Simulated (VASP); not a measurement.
# TaGe3W2 (P4mm) in VASP: a series of runs

The runs below take TaGe3W2 through single point, with PBE.

Program: VASP 6.6.1. These are calculated values, not measurements. Logs are shortened: lines on timing, memory, paths and dates and some standing lists are left out, and cuts for length are marked.

## (1) The cell of the first run

It takes space group P4mm (No. 99, tetragonal). Conventional cell: a = 3.530 Å, b = 3.530 Å, c = 8.100 Å, α = 90.00°, β = 90.00°, γ = 90.00°. Within 3.8 Å of Ta (site symmetry 4mm) lie 5 W at 2.78 to 2.79 Å and 8 Ge at 2.94 to 3.76 Å and 4 Ta at 3.53 Å. Within 3.3 Å of Ge (site symmetry 2mm) lie 4 Ge at 2.50 Å and 4 W at 2.67 to 2.73 Å. Ge (site symmetry 4mm) has 5 W at 2.78 to 2.79 Å and 4 Ta at 2.94 Å and 8 Ge at 3.53 to 3.68 Å within 3.7 Å. Within 3.6 Å of W (site symmetry 4mm) lie 5 Ge at 2.73 to 2.79 Å and 4 Ta at 2.79 Å and 4 W at 3.53 Å. Within 3.6 Å of W (site symmetry 4mm) lie 8 Ge at 2.67 to 2.78 Å and 1 Ta at 2.78 Å and 4 W at 3.53 Å.

The cell was generated, and may not be a known phase.

## (2) Single point, PBE

Input file INCAR:

```
SYSTEM = TaGe3W2
PREC = Accurate
ENCUT = 500
EDIFF = 1E-6
ISMEAR = 0
SIGMA = 0.1
LREAL = .False.
LASPH = .True.
NELM = 120
ALGO = Normal
ISIF = 2
LWAVE = .False.
LCHARG = .True.
GGA = PE
LELF = .True.
LVHAR = .True.
NBANDS = 50
GGA_COMPAT = .False.
```

Input file KPOINTS:

```
Automatic mesh
0
Gamma
  6 6 2
  0 0 0
```

Input file POSCAR:

```
TaGe3W2
1.0
    3.5297380978      0.0000000000      0.0000000000
    0.0000000000      3.5297380978      0.0000000000
    0.0000000000      0.0000000000      8.1000324408
Ta Ge W
1 3 2
Direct
    0.0000000000      0.0000000000      0.5935755587
    0.5000000000      0.0000000000      0.0033937567
    0.0000000000      0.5000000000      0.0033937567
    0.5000000000      0.5000000000      0.4025575401
    0.5000000000      0.5000000000      0.7464351230
    0.0000000000      0.0000000000      0.2506433049
```

Potentials or basis: VASP PAW PBE potentials, release 64 (Ta_pv, Ge_d, W_sv).

On the command line:

```
$ cat potpaw_PBE.64/Ta_pv/POTCAR potpaw_PBE.64/Ge_d/POTCAR potpaw_PBE.64/W_sv/POTCAR > POTCAR
$ mpirun -np 1 vasp_std > vasp.out
```

OUTCAR:

```text
SYSTEM = TaGe3W2
   PREC = Accurate
   ENCUT = 500
   EDIFF = 1E-6
   ISMEAR = 0
   LREAL = .False.
   LASPH = .True.
   NELM = 120
   ISIF = 2
   GGA = PE

 ion  position               nearest neighbor table
   1  0.000  0.000  0.594-   6 2.78   5 2.79   5 2.79   5 2.79   5 2.79   4 2.94   4 2.94   4 2.94
                             4 2.94
   2  0.500  0.000  0.003-   3 2.50   3 2.50   3 2.50   3 2.50   6 2.67   6 2.67   5 2.73   5 2.73

   3  0.000  0.500  0.003-   2 2.50   2 2.50   2 2.50   2 2.50   6 2.67   6 2.67   5 2.73   5 2.73

   4  0.500  0.500  0.403-   6 2.78   6 2.78   6 2.78   6 2.78   5 2.79   1 2.94   1 2.94   1 2.94
                             1 2.94
   5  0.500  0.500  0.746-   2 2.73   3 2.73   2 2.73   3 2.73   4 2.79   1 2.79   1 2.79   1 2.79
                             1 2.79
   6  0.000  0.000  0.251-   2 2.67   3 2.67   3 2.67   2 2.67   1 2.78   4 2.78   4 2.78   4 2.78
                             4 2.78

  LATTYP: Found a simple tetragonal cell.
 ALAT       =     3.5297380978
 C/A-ratio  =     2.2947970122

  Lattice vectors:

 A1 = (   3.5297380978,   0.0000000000,   0.0000000000)
 A2 = (   0.0000000000,   3.5297380978,   0.0000000000)
 A3 = (   0.0000000000,   0.0000000000,   8.1000324408)

Analysis of symmetry for initial positions (statically):
=====================================================================
 Subroutine PRICEL returns:
 Original cell was already a primitive cell.

 Routine SETGRP: Setting up the symmetry group for a
 simple tetragonal supercell.

 Subroutine GETGRP returns: Found  8 space group operations
 (whereof  8 operations were pure point group operations)
 out of a pool of 16 trial point group operations.

The static configuration has the point symmetry C_4v.

Analysis of symmetry for dynamics (positions and initial velocities):
=====================================================================
 Subroutine PRICEL returns:
 Original cell was already a primitive cell.

 Routine SETGRP: Setting up the symmetry group for a
 simple tetragonal supercell.

 Subroutine GETGRP returns: Found  8 space group operations
 (whereof  8 operations were pure point group operations)
 out of a pool of 16 trial point group operations.

The dynamic configuration has the point symmetry C_4v.

 Subroutine INISYM returns: Found  8 space group operations
 (whereof  8 operations are pure point group operations),
 and found     1 'primitive' translations

----------------------------------------------------------------------------------------

                                     Primitive cell

  volume of cell :     100.9187

  direct lattice vectors                    reciprocal lattice vectors
     3.529738098  0.000000000  0.000000000     0.283307138  0.000000000  0.000000000
     0.000000000  3.529738098  0.000000000     0.000000000  0.283307138  0.000000000
     0.000000000  0.000000000  8.100032441     0.000000000  0.000000000  0.123456296

  length of vectors
     3.529738098  3.529738098  8.100032441     0.283307138  0.283307138  0.123456296

  position of ions in fractional coordinates (direct lattice)
     0.000000000  0.000000000  0.593575559
     0.500000000  0.000000000  0.003393757
     0.000000000  0.500000000  0.003393757
     0.500000000  0.500000000  0.402557540
     0.500000000  0.500000000  0.746435123
     0.000000000  0.000000000  0.250643305

  ion indices of the primitive-cell ions
   primitive index   ion index
                 1           1
                 2           2
                 3           3
                 4           4
                 5           5
                 6           6

----------------------------------------------------------------------------------------

 KPOINTS: Automatic mesh

Automatic generation of k-mesh.
 Grid dimensions read from file:
 generate k-points for:    6    6    2

 Generating k-lattice:

  Cartesian coordinates                     Fractional coordinates (reciprocal lattice)
     0.047217856  0.000000000  0.000000000     0.166666667  0.000000000  0.000000000
     0.000000000  0.047217856  0.000000000     0.000000000  0.166666667  0.000000000
     0.000000000  0.000000000  0.061728148     0.000000000  0.000000000  0.500000000

  Length of vectors
     0.047217856  0.047217856  0.061728148

  Shift w.r.t. Gamma in fractional coordinates (k-lattice)
     0.000000000  0.000000000  0.000000000

 Subroutine IBZKPT returns following result:
 ===========================================

 Found     20 irreducible k-points:

 Following reciprocal coordinates:
            Coordinates               Weight
  0.000000  0.000000  0.000000      1.000000
  0.166667  0.000000  0.000000      4.000000
  0.333333  0.000000  0.000000      4.000000
  0.500000  0.000000  0.000000      2.000000
  0.166667  0.166667  0.000000      4.000000
  0.333333  0.166667  0.000000      8.000000
[... 12 lines left out ...]
  0.500000  0.333333  0.500000      4.000000
  0.500000  0.500000  0.500000      1.000000
   k-points           NKPTS =     20   k-points in BZ     NKDIM =     20   number of bands    NBANDS=     50
   number of dos      NEDOS =    301   number of ions     NIONS =      6
   total plane-waves  NPLWV =  47040
   dimension x,y,z NGX =    28 NGY =   28 NGZ =   60
   dimension x,y,z NGXF=    56 NGYF=   56 NGZF=  120
   ions per type =               1   3   2
   NGX,Y,Z   is equivalent  to a cutoff of  13.19, 13.19, 12.31 a.u.
   NGXF,Y,Z  is equivalent  to a cutoff of  26.38, 26.38, 24.63 a.u.
 SYSTEM =  TaGe3W2
   PREC   = accura    normal or accurate (medium, high low for compatibility)
   ISTART =      0    job   : 0-new  1-cont  2-samecut
   ICHARG =      2    charge: 1-file 2-atom 10-const
   ISPIN  =      1    spin polarized calculation?
   LNONCOLLINEAR =      F non collinear calculations
   LSORBIT =      F    spin-orbit coupling
   LASPH  =      T    aspherical Exc in radial PAW
   ENCUT  =  500.0 eV  36.75 Ry    6.06 a.u.   6.44  6.44 14.77*2*pi/ulx,y,z
   NELM   =    120;   NELMIN=  2; NELMDL= -5     # of ELM steps
   EDIFF  = 0.1E-05   stopping-criterion for ELM
   LREAL  =      F    real-space projection
   EDIFFG = 0.1E-04   stopping-criterion for IOM
   NSW    =      0    number of steps for IOM
   IBRION =     -1    ionic relax: 0-MD 1-quasi-New 2-CG
   NFREE  =      0    steps in history (QN), initial steepest desc. (CG)
   ISIF   =      2    stress and relaxation
   ISYM   =      2    0-nonsym 1-usesym 2-fastsym
   POTIM  = 0.5000    time-step for ionic-motion
   TEBEG  =    0.0;   TEEND  =   0.0 temperature during run
   PSTRESS=    0.0 pullay stress
   NELECT =      81.0000    total number of electrons
   NUPDOWN=      -1.0000    fix difference up-down
   EMIN   =  10.00;   EMAX   =-10.00  energy-range for DOS
   EFERMI =   0.00;   METHOD = LEGACY
   ISMEAR =     0;   SIGMA  =   0.10  broadening in eV -4-tet -1-fermi 0-gaus
   EFERMI_NEDOS =   21; number of points for ismear=-14 and -15
   IALGO  =     38    algorithm
   IMIX   =      4    mixing-type and parameters
     AMIX     =   0.40;   BMIX     =  1.00
     AMIX_MAG =   1.60;   BMIX_MAG =  1.00
  volume/ion in A,a.u.               =      16.82       113.51
  Fermi-wavevector in a.u.,A,eV,Ry     =   1.521409  2.875046 31.493199  2.314685
  Thomas-Fermi vector in A             =   2.630128
   LORBIT       =      0    0 simple, 1 ext, 2 COOP (PROOUT), +10 PAW based schemes
   GGA     = PE    functional components
   LHFCALC =     F    Hartree Fock is set to
   AEXX    =    0.0000 exact exchange contribution
   IVDW    =     0    specifies the selected vdW correction
   LEPSILON=     F    determine dielectric tensor
   LRPA    =     F    only Hartree local field effects (RPA)
 non-spin polarized calculation
 Gauss-broadening in eV      SIGMA  =   0.10
  energy-cutoff  :      500.00
  volume of cell :      100.92
 maximum number of plane-waves:      2605
 NGX is ok and might be reduce to    28

 number of electron      80.9999985 magnetization

 Free energy of the ion-electron system (eV)
  ---------------------------------------------------
  ext. energy  EPLUGINS =         0.00000000
  ---------------------------------------------------
  free energy    TOTEN  =       -49.67936425 eV

  energy without entropy =      -49.65899013  energy(sigma->0) =      -49.66917719

 E-fermi :   8.7919     XC(G=0): -12.4927

 val. band max:        8.7845299367   @ k =   0.3333   0.1667   0.0000
 cond. band min:       8.8270989829   @ k =   0.0000   0.0000   0.0000
 fundamental gap:      0.0425690462
 Fermi energy:         8.7918635681

 k-point     1 :       0.0000    0.0000    0.0000
  band No.  band energies     occupation
      1     -65.5436      2.00000
      2     -65.0841      2.00000
      3     -29.8064      2.00000
      4     -29.8064      2.00000
      5     -29.6476      2.00000
      6     -29.4629      2.00000
[... 42 lines left out ...]
     49      13.1257      0.00000
     50      13.5494      0.00000

 k-point     2 :       0.1667    0.0000    0.0000
  band No.  band energies     occupation
      1     -65.5432      2.00000
      2     -65.0836      2.00000
      3     -29.8242      2.00000
      4     -29.8050      2.00000
      5     -29.6457      2.00000
      6     -29.4649      2.00000
[... 42 lines left out ...]
     49      12.7427      0.00000
     50      13.0925      0.00000

 k-point     3 :       0.3333    0.0000    0.0000
  band No.  band energies     occupation
      1     -65.5423      2.00000
      2     -65.0828      2.00000
      3     -29.8597      2.00000
      4     -29.8022      2.00000
      5     -29.6419      2.00000
      6     -29.4689      2.00000
[... 42 lines left out ...]
     49      12.5267      0.00000
     50      12.5458      0.00000

 k-point     4 :       0.5000    0.0000    0.0000
  band No.  band energies     occupation
      1     -65.5419      2.00000
      2     -65.0824      2.00000
      3     -29.8773      2.00000
      4     -29.8008      2.00000
      5     -29.6400      2.00000
      6     -29.4707      2.00000
[... 787 lines left out ...]
 k-point    19 :       0.5000    0.3333    0.5000
  band No.  band energies     occupation
      1     -65.5406      2.00000
      2     -65.0811      2.00000
      3     -29.8715      2.00000
      4     -29.8525      2.00000
      5     -29.6343      2.00000
      6     -29.4546      2.00000
[... 42 lines left out ...]
     49      12.7909      0.00000
     50      12.8087      0.00000

 k-point    20 :       0.5000    0.5000    0.5000
  band No.  band energies     occupation
      1     -65.5402      2.00000
      2     -65.0806      2.00000
      3     -29.8696      2.00000
      4     -29.8696      2.00000
      5     -29.6324      2.00000
      6     -29.4483      2.00000
[... 42 lines left out ...]
     49      12.0183      0.00000
     50      13.2036      0.00000

------------------------ aborting loop because EDIFF is reached ----------------------------------------

  FORCE on cell =-STRESS in cart. coord.  units (eV):
  Direction    XX          YY          ZZ          XY          YZ          ZX
  --------------------------------------------------------------------------------------
  -------------------------------------------------------------------------------------
  Total        0.0250740      0.0250740     -0.0763224      0.0000000      0.0000000      0.0000000
  in kB        0.3980725      0.3980725     -1.2116875      0.0000000      0.0000000      0.0000000
  external PRESSURE =      -0.1385142 kB  Pullay stress =       0.0000000 kB

 VOLUME and BASIS-vectors are now :
 -----------------------------------------------------------------------------
  energy-cutoff  :      500.00
  volume of cell :      100.92
      direct lattice vectors                 reciprocal lattice vectors
     3.529738098  0.000000000  0.000000000     0.283307138  0.000000000  0.000000000
     0.000000000  3.529738098  0.000000000     0.000000000  0.283307138  0.000000000
     0.000000000  0.000000000  8.100032441     0.000000000  0.000000000  0.123456296

 POSITION                                       TOTAL-FORCE (eV/Angst)
 -----------------------------------------------------------------------------------
      0.00000      0.00000      4.80798         0.000000     -0.000000      0.028578
      1.76487      0.00000      0.02749         0.000000      0.000000      0.014650
      0.00000      1.76487      0.02749         0.000000     -0.000000      0.014650
      1.76487      1.76487      3.26073         0.000000     -0.000000     -0.011476
      1.76487      1.76487      6.04615         0.000000      0.000000     -0.040867
      0.00000      0.00000      2.03022         0.000000     -0.000000     -0.005533
 -----------------------------------------------------------------------------------
    total drift:                                0.000000      0.000000      0.002550

  FREE ENERGIE OF THE ION-ELECTRON SYSTEM (eV)
  ---------------------------------------------------
  free  energy   TOTEN  =       -49.6793642520 eV

  energy  without entropy=      -49.6589901317  energy(sigma->0) =      -49.66917719
```

Wall time 1.8 min (1 thread of Intel Xeon 8481C, shared host); peak memory 0.26 GiB.

Results:

```yaml
Free_energy: -49.6794 eV
Pressure: 0.0 GPa
Largest_force: 0.041 eV/Å
Band_gap_on_the_k_mesh: zero (an odd number of electrons rules out a gap without spin polarisation)
```

Forces on the atoms (eV/Å):
```
Ta   0.000  0.000  0.029
Ge   0.000  0.000  0.015
Ge   0.000  0.000  0.015
Ge   0.000  0.000 -0.011
W    0.000  0.000 -0.041
W    0.000  0.000 -0.006
```

Caveat: the k points lie up to 0.39 Å⁻¹ apart, too coarse for converged energies and pressures of a metal; spin-orbit coupling is left out, which moves the levels of the heavy elements; an odd number of electrons without spin polarisation forces a metal; a magnetic or distorted state may lie lower.

## (3) Single point, PBE

Input file INCAR:

```
SYSTEM = TaGe3W2
PREC     = Accurate       ! precision mode
ENCUT    = 500            ! plane-wave cutoff, eV
EDIFF    = 1E-6           ! SCF threshold, eV
ISMEAR   = 0              ! smearing method
SIGMA    = 0.2            ! smearing width, eV
LREAL    = .False.        ! projectors in reciprocal space
LASPH    = .True.         ! aspherical terms in the spheres
NELM     = 120            ! most SCF steps
ALGO     = Normal         ! electronic algorithm
ISIF     = 2              ! what is computed and relaxed
LWAVE    = .False.        ! write WAVECAR
LCHARG   = .False.        ! write CHGCAR
GGA      = PE             ! functional
NBANDS   = 50             ! bands
GGA_COMPAT= .False.
```

Input file KPOINTS:

```
Automatic mesh
0
Gamma
  5 5 2
  0 0 0
```

POSCAR: that of step 2 with these lines changed.

```diff
@@ -9,4 +9,4 @@
     0.0000000000      0.0000000000      0.5935755587
-    0.5000000000      0.0000000000      0.0033937567
-    0.0000000000      0.5000000000      0.0033937567
+    0.5000000000      0.0000000000      1.0033937567
+    0.0000000000      0.5000000000      1.0033937567
     0.5000000000      0.5000000000      0.4025575401
```

Potentials or basis: VASP PAW PBE potentials, release 64 (Ta_pv, Ge_d, W_sv).

On the command line:

```
$ cat potpaw_PBE.64/Ta_pv/POTCAR potpaw_PBE.64/Ge_d/POTCAR potpaw_PBE.64/W_sv/POTCAR > POTCAR
$ mpirun -np 1 vasp_std > vasp.out
```

Run time: 37 s. Hardware: 1 thread of Intel Xeon 8481C, shared host; peak memory 0.23 GiB.

It converged, with:

* Free energy: -49.7346 eV
* Pressure: 0.0 GPa
* Largest force: 0.043 eV/Å
* Band gap on the k mesh: zero (an odd number of electrons rules out a gap without spin polarisation)

Forces in eV/Å, atoms in the order of the input:
```
Ta   0.000  0.000 -0.007
Ge   0.000  0.000  0.008
Ge   0.000  0.000  0.008
Ge   0.000  0.000  0.019
W    0.000  0.000  0.015
W    0.000  0.000 -0.043
```

Stress tensor (GPa, compression positive):
```
-0.15  0.00  0.00
 0.00 -0.15  0.00
 0.00  0.00  0.21
```

Levels at points of the mesh, in eV from the Fermi level:
```csv
k point,band 37,band 38,band 39,band 40,band 41,band 42,band 43,band 44
"(0.00, 0.00, 0.00)",-1.39,-1.39,-1.21,-0.95,0.09,0.09,0.37,1.66
"(0.00, 0.00, 0.50)",-1.68,-1.68,-0.95,-0.54,0.23,0.23,0.37,1.42
```

Caveat: the k points lie up to 0.39 Å⁻¹ apart, too coarse for converged energies and pressures of a metal; spin-orbit coupling is left out, which moves the levels of the heavy elements; an odd number of electrons without spin polarisation forces a metal; a magnetic or distorted state may lie lower.

The gap in the log of VASP goes by the Fermi energy; the results here count the filled bands.